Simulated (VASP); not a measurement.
# GaSb in VASP: further runs

GaSb is run at these levels: r2SCAN; tasks: single point.

Program: VASP 6.6.1. These are calculated values, not measurements. Logs are shortened: lines on timing, memory, paths and dates and some standing lists are left out, and cuts for length are marked.

## 1. The cell of the first run

It takes space group Imm2 (No. 44, orthorhombic). The conventional cell has a = 4.282 Å, b = 4.390 Å, c = 6.132 Å, α = 90.00°, β = 90.00°, γ = 90.00°. Within 3.5 Å of Ga (site symmetry mm2) lie 4 Sb at 2.64 to 2.67 Å. Within 3.5 Å of Sb (site symmetry mm2) lie 4 Ga at 2.64 to 2.67 Å.

## 2. Single point, r2SCAN (shear xy strain +2.5%)

Contents of POSCAR:

```
GaSb
1.0
    0.0383234850      3.0658788000      3.0658788000
    3.0658788000      0.0383234850      3.0658788000
    3.1042022850      3.1042022850      0.0000000000
Ga Sb
1 1
Direct
    0.0016519811      0.0016519811     -0.0016519811
    0.2483480189      0.2483480189      0.2516519811
```

Contents of INCAR.step1:

```
  PREC = Accurate
  ENCUT = 520
  ISMEAR = -1
  SIGMA = 0.02
  LREAL = False
  LASPH = True
  NELM = 60
  NBANDS = 16
  GGA = PE
  ALGO = Normal
  EDIFF = 1E-4
  LWAVE = True
  LCHARG = False
```

Contents of INCAR.step2:

```
  PREC = Accurate
  ENCUT = 520
  EDIFF = 1E-6
  ISMEAR = -1
  SIGMA = 0.02
  LREAL = False
  LASPH = True
  NELM = 60
  ALGO = Normal
  ISIF = 2
  LWAVE = False
  LCHARG = False
  METAGGA = R2SCAN
  LMIXTAU = True
  NBANDS = 16
  ISTART = 1
```

Contents of KPOINTS:

```
regular mesh
0
Gamma
  8 8 8
```

Potentials or basis: VASP PAW PBE potentials, release 64 (Ga_d, Sb).

The run is started by

```
cat potpaw_PBE.64/Ga_d/POTCAR potpaw_PBE.64/Sb/POTCAR > POTCAR
cp INCAR.step1 INCAR
mpirun -np 1 vasp_std > vasp.out
cp INCAR.step2 INCAR
mpirun -np 1 vasp_std > vasp.out
```

OUTCAR:

```text
PREC = Accurate
   ENCUT = 520
   EDIFF = 1E-6
   ISMEAR = -1
   LREAL = False
   LASPH = True
   NELM = 60
   ISIF = 2
   METAGGA = R2SCAN
   ISTART = 1

 ion  position               nearest neighbor table
   1  0.002  0.002  0.998-   2 2.64   2 2.64   2 2.67   2 2.67
   2  0.248  0.248  0.252-   1 2.64   1 2.64   1 2.67   1 2.67

  LATTYP: Found a body centered orthorhombic cell.
 ALAT       =     4.2816097873
 B/A-ratio  =     1.0253164557
 C/A-ratio  =     1.4321149999

  Lattice vectors:

 A1 = (   3.0658788000,   0.0383234850,  -3.0658788000)
 A2 = (  -3.0658788000,  -0.0383234850,  -3.0658788000)
 A3 = (   0.0383234850,   3.0658788000,   3.0658788000)

Analysis of symmetry for initial positions (statically):
=====================================================================
 Subroutine PRICEL returns:
 Original cell was already a primitive cell.

 Routine SETGRP: Setting up the symmetry group for a
 body centered orthorhombic supercell.

 Subroutine GETGRP returns: Found  4 space group operations
 (whereof  4 operations were pure point group operations)
 out of a pool of  8 trial point group operations.

The static configuration has the point symmetry C_2v.

Analysis of symmetry for dynamics (positions and initial velocities):
=====================================================================
 Subroutine PRICEL returns:
 Original cell was already a primitive cell.

 Routine SETGRP: Setting up the symmetry group for a
 body centered orthorhombic supercell.

 Subroutine GETGRP returns: Found  4 space group operations
 (whereof  4 operations were pure point group operations)
 out of a pool of  8 trial point group operations.

The dynamic configuration has the point symmetry C_2v.

 Subroutine INISYM returns: Found  4 space group operations
 (whereof  4 operations are pure point group operations),
 and found     1 'primitive' translations

----------------------------------------------------------------------------------------

                                     Primitive cell

  volume of cell :      57.6271

  direct lattice vectors                    reciprocal lattice vectors
     0.038323485  3.065878800  3.065878800    -0.165149749  0.165149749  0.163085377
     3.065878800  0.038323485  3.065878800     0.165149749 -0.165149749  0.163085377
     3.104202285  3.104202285  0.000000000     0.161071977  0.161071977 -0.163085377

  length of vectors
     4.335976744  4.335976744  4.390004972     0.284860877  0.284860877  0.280152109

  position of ions in fractional coordinates (direct lattice)
     0.001651981  0.001651981  0.998348019
     0.248348019  0.248348019  0.251651981

  ion indices of the primitive-cell ions
   primitive index   ion index
                 1           1
                 2           2

----------------------------------------------------------------------------------------

 KPOINTS: regular mesh

Automatic generation of k-mesh.
 Grid dimensions read from file:
 generate k-points for:    8    8    8

 Generating k-lattice:

  Cartesian coordinates                     Fractional coordinates (reciprocal lattice)
    -0.020643719  0.020643719  0.020385672     0.125000000 -0.000000000  0.000000000
     0.020643719 -0.020643719  0.020385672    -0.000000000  0.125000000  0.000000000
     0.020133997  0.020133997 -0.020385672     0.000000000  0.000000000  0.125000000

  Length of vectors
     0.035607610  0.035607610  0.035019014

  Shift w.r.t. Gamma in fractional coordinates (k-lattice)
     0.000000000  0.000000000  0.000000000

 Subroutine IBZKPT returns following result:
 ===========================================

 Found     95 irreducible k-points:

 Following reciprocal coordinates:
            Coordinates               Weight
  0.000000  0.000000  0.000000      1.000000
  0.125000  0.000000  0.000000      4.000000
  0.250000  0.000000  0.000000      4.000000
  0.375000 -0.000000  0.000000      4.000000
  0.500000  0.000000  0.000000      2.000000
  0.125000  0.125000  0.000000      2.000000
[... 16 lines left out ...]
  0.125000 -0.000000  0.125000      4.000000
  0.250000 -0.000000  0.125000      8.000000
 [... further k-points ...]
   k-points           NKPTS =     95   k-points in BZ     NKDIM =     95   number of bands    NBANDS=     16
   number of dos      NEDOS =    301   number of ions     NIONS =      2
   total plane-waves  NPLWV =  36864
   dimension x,y,z NGX =    32 NGY =   32 NGZ =   36
   dimension x,y,z NGXF=    64 NGYF=   64 NGZF=   72
   ions per type =               1   1
   NGX,Y,Z   is equivalent  to a cutoff of  12.27, 12.27, 13.63 a.u.
   NGXF,Y,Z  is equivalent  to a cutoff of  24.54, 24.54, 27.27 a.u.
 SYSTEM =  unknown system
   PREC   = accura    normal or accurate (medium, high low for compatibility)
   ISTART =      1    job   : 0-new  1-cont  2-samecut
   ICHARG =      0    charge: 1-file 2-atom 10-const
   ISPIN  =      1    spin polarized calculation?
   LNONCOLLINEAR =      F non collinear calculations
   LSORBIT =      F    spin-orbit coupling
   LASPH  =      T    aspherical Exc in radial PAW
   ENCUT  =  520.0 eV  38.22 Ry    6.18 a.u.   8.06  8.06  8.16*2*pi/ulx,y,z
   NELM   =     60;   NELMIN=  2; NELMDL=  0     # of ELM steps
   EDIFF  = 0.1E-05   stopping-criterion for ELM
   LREAL  =      F    real-space projection
   EDIFFG = 0.1E-04   stopping-criterion for IOM
   NSW    =      0    number of steps for IOM
   IBRION =     -1    ionic relax: 0-MD 1-quasi-New 2-CG
   NFREE  =      0    steps in history (QN), initial steepest desc. (CG)
   ISIF   =      2    stress and relaxation
   ISYM   =      2    0-nonsym 1-usesym 2-fastsym
   POTIM  = 0.5000    time-step for ionic-motion
   TEBEG  =    0.0;   TEEND  =   0.0 temperature during run
   PSTRESS=    0.0 pullay stress
   NELECT =      18.0000    total number of electrons
   NUPDOWN=      -1.0000    fix difference up-down
   EMIN   =  10.00;   EMAX   =-10.00  energy-range for DOS
   EFERMI =   0.00;   METHOD = LEGACY
   ISMEAR =    -1;   SIGMA  =   0.02  broadening in eV -4-tet -1-fermi 0-gaus
   EFERMI_NEDOS =   21; number of points for ismear=-14 and -15
   IALGO  =     38    algorithm
   IMIX   =      4    mixing-type and parameters
     AMIX     =   0.40;   BMIX     =  1.00
     AMIX_MAG =   1.60;   BMIX_MAG =  1.00
  volume/ion in A,a.u.               =      28.81       194.44
  Fermi-wavevector in a.u.,A,eV,Ry     =   1.110768  2.099047 16.786940  1.233805
  Thomas-Fermi vector in A             =   2.247323
   LORBIT       =      0    0 simple, 1 ext, 2 COOP (PROOUT), +10 PAW based schemes
   METAGGA = R2SCAN    functional components
   LHFCALC =     F    Hartree Fock is set to
   AEXX    =    0.0000 exact exchange contribution
   IVDW    =     0    specifies the selected vdW correction
   LEPSILON=     F    determine dielectric tensor
   LRPA    =     F    only Hartree local field effects (RPA)
 non-spin polarized calculation
  energy-cutoff  :      520.00
  volume of cell :       57.63
 maximum number of plane-waves:      1572
   NGX = 17   NGY = 17   NGZ = 17

 number of electron      17.9999995 magnetization

 Free energy of the ion-electron system (eV)
  ---------------------------------------------------
  ext. energy  EPLUGINS =         0.00000000
  ---------------------------------------------------
  free energy    TOTEN  =       -37.59577170 eV

  energy without entropy =      -37.59577088  energy(sigma->0) =      -37.59577129

 E-fermi :   4.8640     XC(G=0):  -9.6908

 val. band max:        4.7165077943   @ k =   0.0000   0.0000   0.0000
 cond. band min:       5.0114969927   @ k =   0.0000   0.0000   0.0000
 fundamental gap:      0.2949891985
 Fermi energy:         4.8640260223

 k-point     1 :       0.0000    0.0000    0.0000
  band No.  band energies     occupation
      1     -10.8675      2.00000
      2     -10.8675      2.00000
      3     -10.8674      2.00000
      4     -10.8118      2.00000
      5     -10.8117      2.00000
      6      -7.2660      2.00000
[... 8 lines left out ...]
     15      13.6244      0.00000
     16      13.6319      0.00000

 k-point     2 :       0.1250    0.0000    0.0000
  band No.  band energies     occupation
      1     -10.8722      2.00000
      2     -10.8655      2.00000
      3     -10.8654      2.00000
      4     -10.8120      2.00000
      5     -10.8119      2.00000
      6      -7.0946      2.00000
[... 8 lines left out ...]
     15      12.7896      0.00000
     16      12.8688      0.00000

 k-point     3 :       0.2500    0.0000    0.0000
  band No.  band energies     occupation
      1     -10.8833      2.00000
      2     -10.8611      2.00000
      3     -10.8609      2.00000
      4     -10.8123      2.00000
      5     -10.8118      2.00000
      6      -6.6056      2.00000
[... 8 lines left out ...]
     15      12.5212      0.00000
     16      12.7159      0.00000

 k-point     4 :       0.3750   -0.0000    0.0000
  band No.  band energies     occupation
      1     -10.8941      2.00000
      2     -10.8574      2.00000
      3     -10.8569      2.00000
      4     -10.8121      2.00000
      5     -10.8111      2.00000
      6      -5.9234      2.00000
[... 8 lines left out ...]
     15      13.5141      0.00000
     16      13.8271      0.00000
[... 324 lines left out ...]
 k-point    22 :      -0.0000   -0.0000    0.1250
  band No.  band energies     occupation
      1     -10.8716      2.00000
      2     -10.8657      2.00000
      3     -10.8654      2.00000
      4     -10.8121      2.00000
      5     -10.8119      2.00000
      6      -7.1021      2.00000
[... 8 lines left out ...]
     15      12.8461      0.00000
     16      12.9292      0.00000

 k-point    23 :       0.1250   -0.0000    0.1250
  band No.  band energies     occupation
      1     -10.8754      2.00000
      2     -10.8638      2.00000
      3     -10.8636      2.00000
      4     -10.8132      2.00000
      5     -10.8111      2.00000
      6      -7.0416      2.00000
[... 8 lines left out ...]
     15      12.0622      0.00000
     16      13.8362      0.00000

 k-point    24 :       0.2500   -0.0000    0.1250
  band No.  band energies     occupation
      1     -10.8848      2.00000
      2     -10.8600      2.00000
      3     -10.8592      2.00000
      4     -10.8145      2.00000
      5     -10.8105      2.00000
      6      -6.6526      2.00000
[... 8 lines left out ...]
     15      13.2207      0.00000
     16      13.6469      0.00000

 [... further k-points ...]

------------------------ aborting loop because EDIFF is reached ----------------------------------------

  FORCE on cell =-STRESS in cart. coord.  units (eV):
  Direction    XX          YY          ZZ          XY          YZ          ZX
  --------------------------------------------------------------------------------------
  -------------------------------------------------------------------------------------
  Total        0.0405756      0.0405756      0.0306082     -0.3984001      0.0000000      0.0000000
  in kB        1.1281033      1.1281033      0.8509837    -11.0765090      0.0000000      0.0000000
  external PRESSURE =       1.0357301 kB  Pullay stress =       0.0000000 kB

 VOLUME and BASIS-vectors are now :
 -----------------------------------------------------------------------------
  energy-cutoff  :      520.00
  volume of cell :       57.63
      direct lattice vectors                 reciprocal lattice vectors
     0.038323485  3.065878800  3.065878800    -0.165149749  0.165149749  0.163085377
     3.065878800  0.038323485  3.065878800     0.165149749 -0.165149749  0.163085377
     3.104202285  3.104202285  0.000000000     0.161071977  0.161071977 -0.163085377

 POSITION                                       TOTAL-FORCE (eV/Angst)
 -----------------------------------------------------------------------------------
      3.10420      3.10420      0.01013         0.000000      0.000000      0.005340
      1.55210      1.55210      1.52281        -0.000000     -0.000000     -0.005340
 -----------------------------------------------------------------------------------
    total drift:                               -0.000199     -0.000199      0.002306

  FREE ENERGIE OF THE ION-ELECTRON SYSTEM (eV)
  ---------------------------------------------------
  free  energy   TOTEN  =       -37.5957717002 eV

  energy  without entropy=      -37.5957708775  energy(sigma->0) =      -37.59577129
```

It took 4.6 min on 1 thread of AMD EPYC 7R43 (Zen 3), shared host; peak memory 0.22 GiB.

Results:

| Property | Result |
| --- | --- |
| Free energy | -37.5958 eV |
| Pressure | 0.1 GPa |
| Largest force | 0.005 eV/Å |
| Band gap on the k mesh | 0.29 eV, direct |

Forces on the atoms (eV/Å):
```
Ga   0.000  0.000  0.005
Sb   0.000  0.000 -0.005
```

Caveat: the cell differs from its parent crystal (shear xy strain +2.5%); the PAW data sets were made with another functional, which shifts forces and pressure a little; spin-orbit coupling is left out, which moves the levels of the heavy elements. A k mesh can miss the band edges.

## 3. Single point, r2SCAN

Contents of POSCAR:

```
GaSb
1.0
    0.0000000000      3.0658788000      3.0658788000
    3.0658788000      0.0000000000      3.0658788000
    3.0658788000      3.0658788000      0.0000000000
Ga Sb
1 1
Direct
    0.0000000000      0.0000000000      0.0000000000
    0.2500000000      0.2500000000      0.2500000000
```

Contents of INCAR.step1:

```
PREC = Accurate
ENCUT = 550
ISMEAR = -1
SIGMA = 0.02
LREAL = False
LASPH = True
NELM = 120
NBANDS = 21
GGA = PE
ALGO = Normal
EDIFF = 1E-5
LWAVE = True
LCHARG = False
GGA_COMPAT = False
```

Contents of INCAR.step2:

```
PREC = Accurate
ENCUT = 550
EDIFF = 1E-6
ISMEAR = -1
SIGMA = 0.02
LREAL = False
LASPH = True
NELM = 120
ALGO = Normal
ISIF = 2
LWAVE = False
LCHARG = False
METAGGA = R2SCAN
LMIXTAU = True
NBANDS = 21
ISTART = 1
GGA_COMPAT = False
```

KPOINTS is that of step 2.

Potentials or basis: VASP PAW PBE potentials, release 64 (Ga_d, Sb_d_GW).

The run is started by

```
cat potpaw_PBE.64/Ga_d/POTCAR potpaw_PBE.64/Sb_d_GW/POTCAR > POTCAR
cp INCAR.step1 INCAR
mpirun -np 1 vasp_std > vasp.out
cp INCAR.step2 INCAR
mpirun -np 1 vasp_std > vasp.out
```

Run time: 82 s. Hardware: 1 thread of Intel Xeon 6975P-C (Granite Rapids), shared host; peak memory 0.25 GiB.

It converged, with:

```
Free energy            : -37.6331 eV
Pressure               : 0.0 GPa
Band gap on the k mesh : 0.40 eV, direct
```

Levels at points of the mesh, in eV from the valence-band top:
```csv
k point,band 12,band 13,band 14,band 15,band 16,band 17
"(0.00, 0.00, 0.00)",0.00,0.00,0.00,0.40,2.99,2.99
"(0.50, 0.00, 0.00)",-6.54,-1.20,-1.20,0.67,4.03,4.03
"(0.50, 0.50, 0.00)",-7.00,-2.67,-2.67,1.13,1.50,9.26
```

Caveat: the PAW data sets were made with another functional, which shifts forces and pressure a little; spin-orbit coupling is left out, which moves the levels of the heavy elements.
